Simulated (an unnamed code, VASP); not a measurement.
# SiC in VASP and in the unnamed code

```xyz
4
Lattice="3.1068 0.0000 0.0000 -1.5534 2.6577 0.0000 0.0000 0.0000 5.0438" Properties=species:S:1:pos:R:3 pbc="T T T"
Si    0.0000    1.7713   -0.0034
Si    1.5534    0.8864    2.5185
C     0.0000    1.7661    1.8948
C     1.5534    0.8916    4.4167
```

Change from the starting cell: strained cell.

Alike in both runs: functional PBEsol; k mesh 8 × 8 × 6; occupations gaussian, width 0.02 eV; no spin polarisation.

The unnamed code relaxed the structure, and its values are those at the end. VASP's run is a single point on that final structure, the one shown.

|  | VASP | unnamed code |
| --- | --- | --- |
| version | VASP 6.6.1 | unnamed code |
| potentials or method | VASP PAW PBE potentials, release 64 (Si, C) | scalar-relativistic, plane waves, PAW |
| plane-wave cutoff (eV) | 600 | 420 |
| valence electrons in the cell | 16 | 16 |

|  | VASP | unnamed code | unnamed code less VASP |
| --- | --- | --- | --- |
| gap on the k mesh at the Fermi level (eV) | 2.34 | 2.35 | +0.010 |
| least direct gap on the mesh (eV) | 3.75 | 3.76 | +0.010 |
| pressure (GPa) | -1.3 | -1.5 | -0.21 |

VASP's potentials were made for PBE, not for PBEsol, and the unnamed code warns of the same on its side. With one functional, cell and mesh, what is left measures potentials, basis and numerics. The unnamed code's warnings: stress scf threshold loose.

How long it took:

|  | VASP | unnamed code |
| --- | --- | --- |
| wall time | not given | 2.7 s |
| run on | 1 core | 8 threads |
| processor | Intel Xeon 8259CL | AMD EPYC 7R43 (Zen 3) |
| launch command | `mpirun -np 1 vasp_std > vasp.out` | `dft run input.yaml --threads 8 --pin off --max-ram 22528MiB --backend cpu --events-out ev --progress --plain --runs-dir out` |

Each run was timed once on a host shared with other jobs, which can slow it. The unnamed code's time covers its whole relaxation, of 4 steps. The unnamed code was a development build.
